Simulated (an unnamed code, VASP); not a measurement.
## Two plane-wave programs on Pd4Pt

The input INCAR:

```
SYSTEM = Pd4Pt
PREC = Accurate
ENCUT = 600
EDIFF = 1E-7
ISMEAR = 0
SIGMA = 0.2
LREAL = .FALSE.
LASPH = .TRUE.
NELM = 100
ALGO = Normal
ISIF = 3
LWAVE = .FALSE.
LCHARG = .FALSE.
GGA = PE
IBRION = 2
NSW = 36
EDIFFG = -0.08
```

File KPOINTS:

```
regular mesh
0
G
  4 4 5
  0 0 0
```

Contents of POSCAR:

```
Pd4Pt
1.0
    4.8679387400      0.0000000000      0.0000000000
    0.0000000000      4.8679387400      0.0000000000
    0.0000000000      0.0000000000      3.4451613400
Pd Pt
4 1
Direct
    0.2889851500      0.0000000000      0.0000000000
    0.7110148500      0.0000000000      0.0000000000
    0.0000000000      0.2889851500      0.0000000000
    0.0000000000      0.7110148500      0.0000000000
    0.5000000000      0.5000000000      0.5000000000
```

Input for the unnamed code:

```yaml
crystal:
  lattice:
    - [4.86793874, 0.0, 0.0]
    - [0.0, 4.86793874, 0.0]
    - [0.0, 0.0, 3.44516134]
  atoms:
    - { symbol: Pd, position: [0.28898515, 0.0, 0.0] }
    - { symbol: Pd, position: [0.71101485, 0.0, 0.0] }
    - { symbol: Pd, position: [0.0, 0.28898515, 0.0] }
    - { symbol: Pd, position: [0.0, 0.71101485, 0.0] }
    - { symbol: Pt, position: [0.5, 0.5, 0.5] }
basis:
  ecutwfc: 420
kpoints:
  mp_grid: { grid: [4, 4, 5] }
hamiltonian:
  xc: pbe
scf:
  occupations: { method: gaussian, width: 0.2 }
  lower_state_search: "off"
output:
  forces: true
  stress: true
  eigenvalues: true
relax:
  adjacent_minimum: "off"
  f_tol: 0.08
  max_steps: 16
  cell: { stress_tol: 0.8 }
```

Alike in both runs: task relaxation of cell and atoms; functional PBE; k mesh 4 × 4 × 5; occupations gaussian, width 0.2 eV; no spin polarisation.

|  | VASP | unnamed code |
| --- | --- | --- |
| version | VASP 6.6.1 | unnamed code |
| potentials or method | VASP PAW PBE potentials, release 64 (Pd, Pt) | scalar-relativistic, plane waves, PAW |
| plane-wave cutoff (eV) | 600 | 420 |
| valence electrons in the cell | 50 | 90 |

The unnamed code gave:

| Property | Result |
| --- | --- |
| gap on the k mesh at the Fermi level, each at its own relaxed structure (eV) | none |
| relaxed volume (Å³/atom) | 18.62 |
| relaxed length of the cell vector where the two differ most in proportion (Å) | 5.990 |

Task: What did VASP give for the same quantities?

Result: gap on the k mesh at the Fermi level, each at its own relaxed structure (eV): none; relaxed volume (Å³/atom): 18.57; relaxed length of the cell vector where the two differ most in proportion (Å): 5.982.

A gap of «none» marks a metal or a gap that the smearing closes. VASP's potentials hold 50 valence electrons a cell and the unnamed code's 90, so a difference there can come from the potentials and not from the codes.

The k mesh is coarse, so the values compare programs but aren't converged. Neither program's run includes spin-orbit coupling.

Cost of the runs:

- unnamed code: 46 s of wall time on 1 thread of an Intel Xeon Platinum 8488C (Sapphire Rapids), started by `dft run input.yaml --threads 1 --pin off --max-ram 2560MiB --backend cpu --events-out ev --progress --plain --runs-dir out`.

Each time is that of a single run on a shared host, so it is rough. The unnamed code's time covers its whole relaxation, of 13 steps. The unnamed code was a development build.
